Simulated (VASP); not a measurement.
Wanted: the native input for a VASP 6.6.1 run.

```
Task                   : relaxation of cell and atoms
Functional             : PBE
Potentials or basis    : VASP PAW PBE potentials, release 64 (K_sv, I)
Cutoff                 : 500 eV
k mesh                 : 4 × 4 × 4
Occupations            : gaussian, width 0.02 eV
Spin                   : no spin polarisation
Dipole correction      : no
Further INCAR settings : ALGO = Normal; EDIFF = 1e-07; IBRION = 2; EDIFFG = -0.015; NSW = 80; ISIF = 3
```

The structure of KI lies in POSCAR:

```
KI
1.0
    7.1781486400      0.0000000000      0.0000000000
    0.0000000000     -7.1781486400      0.0000000000
    0.0000000000      0.0000000000     -7.1781486400
K I
4 4
Direct
    0.0000000000      1.0000000000      1.0000000000
    0.5000000000      0.5000000000      1.0000000000
    0.5000000000      1.0000000000      0.5000000000
    0.0000000000      0.5000000000      0.5000000000
    0.5000000000      0.0000000000      0.0000000000
    0.0000000000      0.5000000000      0.0000000000
    0.0000000000      0.0000000000      0.5000000000
    0.5000000000      0.5000000000      0.5000000000
```

One way to write it, as run:

INCAR

```
PREC     = Accurate       # precision mode
ENCUT    = 500            # plane-wave cutoff, eV
EDIFF    = 1E-7           # SCF threshold, eV
ISMEAR   = 0              # smearing method
SIGMA    = 0.02           # smearing width, eV
LREAL    = F              # projectors in reciprocal space
LASPH    = T              # aspherical terms in the spheres
NELM     = 120            # most SCF steps
ALGO     = Normal         # electronic algorithm
ISIF     = 3              # what is computed and relaxed
LWAVE    = F              # write WAVECAR
LCHARG   = F              # write CHGCAR
GGA      = PE             # functional
IBRION   = 2              # ionic algorithm
NSW      = 80             # ionic steps
EDIFFG   = -0.015         # ionic threshold
GGA_COMPAT= F            
NELMIN   = 4
```

KPOINTS

```
Automatic mesh
0
Gamma
  4 4 4
```

Potentials or basis: VASP PAW PBE potentials, release 64 (K_sv, I).

Command:

```bash
$ cat potpaw_PBE.64/K_sv/POTCAR potpaw_PBE.64/I/POTCAR > POTCAR
$ mpirun -np 1 vasp_std > vasp.out
```

It gave:

* Pressure after relaxing: 0.0 GPa
* Band gap on the k mesh: 3.86 eV

Caveat: the relaxation stopped at its first step, so nothing moved; spin-orbit coupling is left out, which moves the levels of the heavy elements.

It took 4.3 min on 1 thread of Intel Xeon 8259CL, on a shared host, peak memory 0.44 GiB.
